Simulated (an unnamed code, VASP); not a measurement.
**CoO: VASP beside the unnamed code**

INCAR

```
SYSTEM = CoO
ALGO = Normal
EDIFF = 1E-7
EDIFFG = -0.005
ENCUT = 600
GGA = PE
IBRION = 2
ISIF = 3
ISMEAR = 0
ISPIN = 2
IVDW = 12
KPAR = 4
LASPH = .True.
LCHARG = .False.
LMAXMIX = 4
LORBIT = 11
LREAL = .False.
LWAVE = .False.
MAGMOM = 2.7 0.34
NELM = 150
NSW = 70
PREC = Accurate
SIGMA = 0.1
```

File KPOINTS:

```
k-points
0
Gamma
  18 18 18
  0 0 0
```

POSCAR

```
CoO
1.0
    1.5453428135      0.8922040894      2.2984950552
   -1.5453428135      0.8922040894      2.2984950552
    0.0000000000     -1.7844081787      2.2984950552
Co O
1 1
Direct
    0.0000000000      0.0000000000      0.0000000000
    0.5000000000      0.5000000000      0.5000000000
```

Input for the unnamed code:

```yaml
crystal:
  lattice:
    - [1.5453428135, 0.8922040894, 2.2984950552]
    - [-1.5453428135, 0.8922040894, 2.2984950552]
    - [0.0, -1.7844081787, 2.2984950552]
  atoms:
    - { symbol: Co, position: [0.0, 0.0, 0.0], spin: 2.7 }
    - { symbol: O, position: [0.5, 0.5, 0.5], spin: 0.34 }
basis:
  ecutwfc: 420
kpoints:
  mp_grid: { grid: [18, 18, 18] }
hamiltonian:
  xc: pbe
  dispersion: d3bj
scf:
  occupations: { method: gaussian, width: 0.1 }
output:
  forces: true
  stress: true
  eigenvalues: true
  populations: true
magnetization:
  spin_polarized: true
relax:
  adjacent_minimum: "off"
  f_tol: 0.005
  max_steps: 50
  cell: { stress_tol: 0.05 }
```

Alike in both runs: task relaxation of cell and atoms; functional PBE; dispersion D3(BJ); k mesh 18 × 18 × 18; occupations gaussian, width 0.1 eV; collinear spin.

|  | VASP | unnamed code |
| --- | --- | --- |
| version | VASP 6.6.1 | unnamed code |
| potentials or method | VASP PAW PBE potentials, release 64 (Co, O) | scalar-relativistic, plane waves, PAW |
| plane-wave cutoff (eV) | 600 | 420 |
| valence electrons in the cell | 15 | 23 |

```csv
,VASP,unnamed code,unnamed code less VASP
"gap on the k mesh at the Fermi level, each at its own relaxed structure (eV)",none,none,-
net moment per atom (μB),1.37,1.40,+0.031
size of the moment on the site where the two differ most (μB),2.44,2.40,-0.040
relaxed volume (Å³/atom),9.22,9.27,+0.052
relaxed length of the cell vector where the two differ most in proportion (Å),2.870,2.873,+0.0037
```

Site moments also hang on the region over which each program counts them. A gap of «none» marks a metal or a gap that the smearing closes. VASP's potentials hold 15 valence electrons a cell and the unnamed code's 23, so a difference there can come from the potentials and not from the codes. The unnamed code's warnings: dispersion switch in reach, relaxed geometry near dispersion switch.

Time and hardware:

|  | VASP | unnamed code |
| --- | --- | --- |
| wall time | not given | 9.8 min |
| run on | 4 cores (one MPI rank each) | 1 thread |
| processor | virtual AMD Turin | Arm Neoverse N1 |
| launch command | `mpirun -np 4 vasp_std > vasp.out` | `dft run input.yaml --threads 1 --pin off --max-ram 2560MiB --backend cpu --events-out ev --progress --plain --runs-dir out` |

Each run was timed once on a shared host, so it is rough. The unnamed code's time covers its whole relaxation, of 10 steps. The unnamed code was a development build.
